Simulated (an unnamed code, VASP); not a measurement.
Two plane-wave programs on Hf2Bi3Au

```
CELL_PARAMETERS angstrom
4.04928 0.00000 0.00000
0.00000 4.04928 0.00000
0.00000 0.00000 8.87453
ATOMIC_POSITIONS crystal
Bi 0.50000 0.50000 0.00000
Bi 0.00000 0.50000 0.37809
Bi 0.50000 0.00000 0.62191
Au 0.00000 0.00000 0.00000
Hf 0.00000 0.50000 0.73714
Hf 0.50000 0.00000 0.26286
```

Alike in both runs: functional r2SCAN; k mesh 6 × 6 × 4; occupations methfessel-paxton of order 1, width 0.0161 eV; no spin polarisation.

The unnamed code relaxed the structure, and its values are those at the end. VASP's run is a single point on that final structure, the one shown.

```csv
,VASP,unnamed code
version,VASP 6.6.1,unnamed code
potentials or method,"VASP PAW PBE potentials, release 64 (Bi_d, Au, Hf_pv)",PAW plane waves
plane-wave cutoff (eV),520,500
valence electrons in the cell,76,116
```

VASP gave:

```
pressure (GPa)                     : 0.7
rms of the force components (eV/Å) : 0.002
```

Task: What did the unnamed code give for the same quantities?

Result: Pressure (GPa): 1.0; rms of the force components (eV/Å): 0.006.

VASP's potentials were made for PBE, not for r2SCAN. VASP's potentials hold 76 valence electrons a cell and the unnamed code's 116, so a difference there can come from the potentials and not from the codes. The unnamed code's warnings: stress scf threshold loose.

Spin-orbit coupling is off throughout.

Time and hardware:

- unnamed code: 187 s of wall time on 2 threads of an Intel Xeon Platinum 8175M (Skylake/Cascade Lake), started by `dft run input.yaml --threads 2 --pin off --max-ram 2560MiB --backend cpu --events-out ev --progress --plain --runs-dir out`.

Each run was timed once on a host shared with other jobs, which can slow it. The unnamed code's time covers its whole relaxation, of 3 steps. The unnamed code was a development build. These times show the scale of the cost.
